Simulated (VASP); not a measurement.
BN: dielectric tensor with r2SCAN

The system is BN.

```
B N
1.0
     0.00000    1.80483    1.84092
     1.80483    0.00000    1.84092
     1.80483    1.80483    0.00000
B N
1 1
Cartesian
  0.0000 0.0000 0.0000
  0.9024 0.9024 0.9205
```

This cell differs from its parent crystal: uniaxial z strain +2.0%.

* Program: VASP 6.6.1
* Task: dielectric tensor
* Functional: r2SCAN
* Potentials or basis: VASP PAW PBE potentials, release 64 (B, N)
* Cutoff: 520 eV
* k mesh: 10 × 10 × 10
* Occupations: gaussian, width 0.01 eV
* Spin: no spin polarisation
* Dipole correction: no
* Further INCAR settings: ALGO = Normal; EDIFF = 1e-08

- Band gap on the k mesh: 4.78 eV (least direct gap 9.34 eV)
- Electronic dielectric tensor (diagonal): 4.51, 4.51, 4.61
- Born charges (mean of the diagonal): B +2.04; N -2.04 e

Levels at points of the mesh, in eV from the valence-band top:
| k point | band 2 | band 3 | band 4 | band 5 | band 6 | band 7 |
| --- | --- | --- | --- | --- | --- | --- |
| (0.00, 0.00, 0.00) | -0.20 | 0.00 | 0.00 | 9.34 | 9.34 | 9.48 |
| (0.50, 0.00, 0.00) | -11.01 | -2.21 | -1.89 | 10.36 | 11.35 | 11.43 |
| (0.50, 0.50, 0.00) | -9.48 | -4.90 | -4.90 | 5.12 | 9.98 | 18.91 |
| (0.50, 0.00, 0.50) | -9.19 | -5.18 | -5.17 | 4.78 | 9.50 | 18.79 |

Electronic dielectric tensor:
```
4.51 0.00 0.00
0.00 4.51 0.00
0.00 0.00 4.61
```

Born effective charge tensors (e):
atom 1, B
```
2.02 0.00 0.00
0.00 2.02 0.00
0.00 0.00 2.08
```
atom 2, N
```
-2.02  0.00  0.00
 0.00 -2.02  0.00
 0.00  0.00 -2.08
```

Dipole moments of the cell (e·Å, modulo the quantum): ionic 4.512, 4.512, 4.602; electronic 0.003, 0.003, 0.005

Run time: 18 min on 1 thread of Intel(R) Xeon(R) Platinum 8488C (Sapphire Rapids), with other jobs on the host, peak memory 0.31 GiB.

Caveat: the cell differs from its parent crystal (uniaxial z strain +2.0%). A k mesh can miss the band edges.
